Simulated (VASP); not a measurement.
# Cu (Fm-3m) in VASP: further runs

Cu is run at these levels: PBEsol; tasks: single point, relaxation of cell and atoms.

Program: VASP 6.6.1. These are calculated values, not measurements. Logs are shortened: lines on timing, memory, paths and dates and some standing lists are left out, and cuts for length are marked.

### Step 1. The cell of the first run

Symmetry: Fm-3m, No. 225, cubic system. The conventional cell has a = 3.564 Å, b = 3.564 Å, c = 3.564 Å, α = 90.00°, β = 90.00°, γ = 90.00°. Within 3.3 Å of Cu (site symmetry m-3m) lie 12 Cu at 2.52 Å.

### Step 2. Single point, PBEsol

File INCAR:

```
PREC = Accurate
ENCUT = 520
EDIFF = 1E-6
ISMEAR = 0
SIGMA = 0.1
LREAL = F
LASPH = T
NELM = 100
ALGO = Normal
ISIF = 2
LWAVE = F
LCHARG = F
GGA = PS
NBANDS = 12
```

File KPOINTS:

```
Automatic mesh
0
Gamma
  20 20 20
```

File POSCAR:

```
Cu
1.0
    0.0000000000      1.7817998279      1.7817998279
    1.7817998279      0.0000000000      1.7817998279
    1.7817998279      1.7817998279      0.0000000000
Cu
1
Direct
    0.0000000000      0.0000000000      0.0000000000
```

Potentials or basis: VASP PAW PBE potentials, release 64 (Cu).

Launch:

```bash
$ cat potpaw_PBE.64/Cu/POTCAR > POTCAR
$ mpirun -np 1 vasp_std > vasp.out
```

OUTCAR:

```text
PREC = Accurate
   ENCUT = 520
   EDIFF = 1E-6
   ISMEAR = 0
   LREAL = F
   LASPH = T
   NELM = 100
   ISIF = 2
   GGA = PS

 ion  position               nearest neighbor table
   1  0.000  0.000  0.000-

  LATTYP: Found a face centered cubic cell.
 ALAT       =     3.5635996558

  Lattice vectors:

 A1 = (   0.0000000000,   1.7817998279,   1.7817998279)
 A2 = (   1.7817998279,   0.0000000000,   1.7817998279)
 A3 = (   1.7817998279,   1.7817998279,   0.0000000000)

Analysis of symmetry for initial positions (statically):
=====================================================================
 Subroutine PRICEL returns:
 Original cell was already a primitive cell.

 Routine SETGRP: Setting up the symmetry group for a
 face centered cubic supercell.

 Subroutine GETGRP returns: Found 48 space group operations
 (whereof 48 operations were pure point group operations)
 out of a pool of 48 trial point group operations.

The static configuration has the point symmetry O_h .

Analysis of symmetry for dynamics (positions and initial velocities):
=====================================================================
 Subroutine PRICEL returns:
 Original cell was already a primitive cell.

 Routine SETGRP: Setting up the symmetry group for a
 face centered cubic supercell.

 Subroutine GETGRP returns: Found 48 space group operations
 (whereof 48 operations were pure point group operations)
 out of a pool of 48 trial point group operations.

The dynamic configuration has the point symmetry O_h .

 Subroutine INISYM returns: Found 48 space group operations
 (whereof 48 operations are pure point group operations),
 and found     1 'primitive' translations

----------------------------------------------------------------------------------------

                                     Primitive cell

  volume of cell :      11.3138

  direct lattice vectors                    reciprocal lattice vectors
     0.000000000  1.781799828  1.781799828    -0.280615135  0.280615135  0.280615135
     1.781799828  0.000000000  1.781799828     0.280615135 -0.280615135  0.280615135
     1.781799828  1.781799828  0.000000000     0.280615135  0.280615135 -0.280615135

  length of vectors
     2.519845482  2.519845482  2.519845482     0.486039672  0.486039672  0.486039672

  position of ions in fractional coordinates (direct lattice)
     0.000000000  0.000000000  0.000000000
[... 81 lines left out ...]
   NFREE  =      0    steps in history (QN), initial steepest desc. (CG)
   ISIF   =      2    stress and relaxation
   ISYM   =      2    0-nonsym 1-usesym 2-fastsym
   POTIM  = 0.5000    time-step for ionic-motion
   TEBEG  =    0.0;   TEEND  =   0.0 temperature during run
   PSTRESS=    0.0 pullay stress
   NELECT =      11.0000    total number of electrons
   NUPDOWN=      -1.0000    fix difference up-down
   EMIN   =  10.00;   EMAX   =-10.00  energy-range for DOS
   EFERMI =   0.00;   METHOD = LEGACY
   ISMEAR =     0;   SIGMA  =   0.10  broadening in eV -4-tet -1-fermi 0-gaus
   EFERMI_NEDOS =   21; number of points for ismear=-14 and -15
   IALGO  =     38    algorithm
   IMIX   =      4    mixing-type and parameters
     AMIX     =   0.40;   BMIX     =  1.00
     AMIX_MAG =   1.60;   BMIX_MAG =  1.00
  volume/ion in A,a.u.               =      11.31        76.35
  Fermi-wavevector in a.u.,A,eV,Ry     =   1.621823  3.064801 35.787542  2.630310
  Thomas-Fermi vector in A             =   2.715536
   LORBIT       =      0    0 simple, 1 ext, 2 COOP (PROOUT), +10 PAW based schemes
   GGA     = PS    functional components
   LHFCALC =     F    Hartree Fock is set to
   AEXX    =    0.0000 exact exchange contribution
   IVDW    =     0    specifies the selected vdW correction
   LEPSILON=     F    determine dielectric tensor
   LRPA    =     F    only Hartree local field effects (RPA)
 non-spin polarized calculation
 Gauss-broadening in eV      SIGMA  =   0.10
  energy-cutoff  :      520.00
  volume of cell :       11.31
 maximum number of plane-waves:       322
   NGX =  9   NGY =  9   NGZ =  9

 number of electron      11.0000013 magnetization

 Free energy of the ion-electron system (eV)
  ---------------------------------------------------
  ext. energy  EPLUGINS =         0.00000000
  ---------------------------------------------------
  free energy    TOTEN  =        -4.30994258 eV

  energy without entropy =       -4.30865302  energy(sigma->0) =       -4.30929780

 E-fermi :   7.9082     XC(G=0): -13.1604

 val. band max:        7.8545953279   @ k =   0.4500   0.3000   0.0000
 cond. band min:       7.9128698677   @ k =   0.5000   0.2500   0.1000
 fundamental gap:      0.0582745398
 Fermi energy:         7.9082071660

 k-point     1 :       0.0000    0.0000    0.0000
  band No.  band energies     occupation
      1      -1.7790      2.00000
      2       4.7825      2.00000
      3       4.7825      2.00000
      4       4.7825      2.00000
      5       5.6720      2.00000
      6       5.6720      2.00000
      7      30.8690      0.00000
      8      33.8195      0.00000
      9      33.8195      0.00000
     10      33.8195      0.00000
     11      36.3381      0.00000
     12      36.3381      0.00000
[... 331 lines left out ...]
 k-point    24 :      -0.3500    0.0500    0.0000
  band No.  band energies     occupation
      1       2.1323      2.00000
      2       4.8120      2.00000
      3       4.8553      2.00000
      4       4.9603      2.00000
      5       6.0060      2.00000
      6       6.3010      2.00000
      7      15.4553      0.00000
      8      28.1937      0.00000
      9      30.5773      0.00000
     10      31.7706      0.00000
     11      33.9881      0.00000
     12      35.8019      0.00000

 [... further k-points ...]

------------------------ aborting loop because EDIFF is reached ----------------------------------------

  FORCE on cell =-STRESS in cart. coord.  units (eV):
  Direction    XX          YY          ZZ          XY          YZ          ZX
  --------------------------------------------------------------------------------------
  -------------------------------------------------------------------------------------
  Total        0.0499723      0.0499723      0.0499723      0.0000000      0.0000000     -0.0000000
  in kB        7.0767353      7.0767353      7.0767353      0.0000000      0.0000000     -0.0000000
  external PRESSURE =       7.0767353 kB  Pullay stress =       0.0000000 kB

 VOLUME and BASIS-vectors are now :
 -----------------------------------------------------------------------------
  energy-cutoff  :      520.00
  volume of cell :       11.31
      direct lattice vectors                 reciprocal lattice vectors
     0.000000000  1.781799828  1.781799828    -0.280615135  0.280615135  0.280615135
     1.781799828  0.000000000  1.781799828     0.280615135 -0.280615135  0.280615135
     1.781799828  1.781799828  0.000000000     0.280615135  0.280615135 -0.280615135

 POSITION                                       TOTAL-FORCE (eV/Angst)
 -----------------------------------------------------------------------------------
      0.00000      0.00000      0.00000        -0.000000      0.000000      0.000000
 -----------------------------------------------------------------------------------
    total drift:                                0.000000      0.000000      0.000000

  FREE ENERGIE OF THE ION-ELECTRON SYSTEM (eV)
  ---------------------------------------------------
  free  energy   TOTEN  =        -4.3099425781 eV

  energy  without entropy=       -4.3086530163  energy(sigma->0) =       -4.30929780
```

OSZICAR:

```text
N       E                     dE             d eps       ncg     rms          rms(c)
DAV:   1     0.418654408036E+02    0.41865E+02   -0.53801E+03  6756   0.155E+03
DAV:   2    -0.414080768016E+01   -0.46006E+02   -0.42399E+02  6300   0.206E+02
DAV:   3    -0.540116243781E+01   -0.12604E+01   -0.12518E+01  7192   0.392E+01
DAV:   4    -0.540863856506E+01   -0.74761E-02   -0.74750E-02  7052   0.267E+00
DAV:   5    -0.540870415815E+01   -0.65593E-04   -0.65592E-04  7240   0.253E-01    0.843E+00
DAV:   6    -0.473831442307E+01    0.67039E+00   -0.16952E+01  7308   0.787E+01    0.413E+00
DAV:   7    -0.432495441804E+01    0.41336E+00   -0.25518E+00  7328   0.304E+01    0.599E-01
DAV:   8    -0.431163990875E+01    0.13315E-01   -0.51783E-03  7096   0.107E+00    0.306E-01
DAV:   9    -0.430993349214E+01    0.17064E-02   -0.91365E-03  7600   0.163E+00    0.210E-02
DAV:  10    -0.430994153519E+01   -0.80431E-05   -0.29003E-05  8704   0.854E-02    0.571E-03
DAV:  11    -0.430994256014E+01   -0.10249E-05   -0.41300E-07  5068   0.113E-02    0.301E-04
DAV:  12    -0.430994257807E+01   -0.17930E-07   -0.46820E-08  3648   0.234E-03
   1 F= -.43099426E+01 E0= -.43092978E+01  d E =-.128956E-02
```

stdout:

```text
POSCAR found type information on POSCAR Cu
 POSCAR found :  1 types and       1 ions
 scaLAPACK will be used
 -----------------------------------------------------------------------------
|                                                                             |
|                                                                             |
|     You enforced a specific xc type in the INCAR file but a different       |
|     I HOPE YOU KNOW WHAT YOU ARE DOING!                                     |
|                                                                             |
 -----------------------------------------------------------------------------

 LDA part: xc-table for (Slater+PW92), standard interpolation
 POSCAR, INCAR and KPOINTS ok, starting setup
 FFT: planning ... GRIDC
 FFT: planning ... GRID_SOFT
 FFT: planning ... GRID
 WAVECAR not read
 entering main loop
```

It took 32 s on 1 thread of Intel Xeon Platinum 8488C (Sapphire Rapids), shared host; peak memory 0.15 GiB.

What came out:

| Item | Value |
| --- | --- |
| Free energy | -4.3099 eV |
| Pressure | 0.7 GPa |

Levels at points of the mesh, in eV from the Fermi level:
| k point | band 3 | band 4 | band 5 | band 6 | band 7 | band 8 | band 9 | band 10 |
| --- | --- | --- | --- | --- | --- | --- | --- | --- |
| (0.00, 0.00, 0.00) | -3.13 | -3.13 | -2.24 | -2.24 | 22.96 | 25.91 | 25.91 | 25.91 |
| (0.50, 0.00, 0.00) | -3.16 | -1.63 | -1.63 | -1.13 | 3.99 | 21.43 | 22.72 | 22.72 |
| (0.50, 0.50, 0.00) | -1.65 | -1.48 | -1.48 | 1.46 | 7.44 | 13.40 | 13.40 | 18.03 |

Caveat: the PAW data sets were made with another functional, which shifts forces and pressure a little.

### Step 3. Relaxation of cell and atoms, PBEsol

This run uses another cell than the first one, of 11.37 Å³/atom, 1.005 times its volume.

File INCAR:

```
  PREC = Accurate
  ENCUT = 600
  EDIFF = 1E-7
  ISMEAR = 0
  SIGMA = 0.1
  LREAL = F
  LASPH = T
  NELM = 60
  ALGO = Fast
  ISIF = 3
  LWAVE = F
  LCHARG = F
  GGA = PS
  IBRION = 2
  NSW = 80
  EDIFFG = -0.01
```

KPOINTS is that of step 2.

File POSCAR:

```
Cu
1.0
    0.0000000000      1.7848081802      1.7848081802
    1.7848081802      0.0000000000      1.7848081802
    1.7848081802      1.7848081802      0.0000000000
Cu
1
Direct
    0.0000000000      0.0000000000      0.0000000000
```

Potentials or basis: VASP PAW PBE potentials, release 64 (Cu).

Launch:

```bash
$ cat potpaw_PBE.64/Cu/POTCAR > POTCAR
$ mpirun -np 1 vasp_std > vasp.out
```

It took 76 s on 1 thread of Intel Xeon Platinum 8488C (Sapphire Rapids), shared host; peak memory 0.16 GiB.

Results (log left out):

```
Free energy                            : -4.3102 eV
Relaxed volume                         : 11.37 Å³/atom
Relaxed cell                           : a = 2.524 Å, b = 2.524 Å, c = 2.524 Å, α = 60.00°, β = 60.00°, γ = 60.00°
Space group after relaxing (to 0.05 Å) : Fm-3m (No. 225)
Energy gained by relaxing              : 0.0 meV/atom
Ionic steps                            : 3
Pressure after relaxing                : 0.0 GPa
```

Final structure:
```yaml
crystal:
  lattice:
    - [0.00000, 1.78449, 1.78449]
    - [1.78449, 0.00000, 1.78449]
    - [1.78449, 1.78449, 0.00000]
  atoms:
    - { symbol: Cu, position: [0.00000, 0.00000, 0.00000] }
```

Levels at points of the mesh, in eV from the Fermi level:
```csv
k point,band 2,band 3,band 4,band 5,band 6,band 7,band 8,band 9
"(0.00, 0.00, 0.00)",-3.11,-3.11,-3.11,-2.23,-2.23,22.93,25.84,25.84
"(0.50, 0.00, 0.00)",-3.14,-3.14,-1.63,-1.63,-1.12,3.97,21.40,22.65
"(0.50, 0.50, 0.00)",-4.60,-1.64,-1.48,-1.48,1.46,7.40,13.37,13.37
```

Caveat: the PAW data sets were made with another functional, which shifts forces and pressure a little.
